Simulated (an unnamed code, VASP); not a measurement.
Two plane-wave programs on NaH

```xyz
2
Lattice="2.9469 0.0145 0.0145 0.0145 2.9469 0.0145 0.0145 0.0145 2.9469" Properties=species:S:1:pos:R:3 pbc="T T T"
Na    0.0000    0.0000    0.0000
H     1.4879    1.4879    1.4879
```

Change from the starting cell: shear_111 strain +1.5%.

Alike in both runs: task single point; functional PBE; k mesh 8 × 8 × 8; occupations fermi-dirac, width 0.02 eV; no spin polarisation.

|  | VASP | unnamed code |
| --- | --- | --- |
| version | VASP 6.6.1 | unnamed code |
| potentials or method | VASP PAW PBE potentials, release 64 (Na_pv, H) | plane waves, PAW |
| plane-wave cutoff (eV) | 500 | 420 |
| valence electrons in the cell | 8 | 10 |

|  | VASP | unnamed code | unnamed code less VASP |
| --- | --- | --- | --- |
| gap on the k mesh at the Fermi level (eV) | 1.03 | 1.04 | +0.002 |
| pressure (GPa) | 0.3 | 0.4 | +0.11 |
| traceless stress, the component that is largest in VASP (GPa) | 0.06 | 0.06 | +0.001 |

VASP's potentials hold 8 valence electrons a cell and the unnamed code's 10, so a difference there can come from the potentials and not from the codes.

Cost of the runs:

- unnamed code: 2.5 s of wall time on 4 threads (processor not recorded), started by `dft run input.yaml --threads 4 --pin off --max-ram 3686MiB --backend cpu --events-out ev --progress --plain --runs-dir out`.

Each run was timed once on a shared host, so it is rough. A run may also have computed things that aren't shown. The unnamed code was a development build.
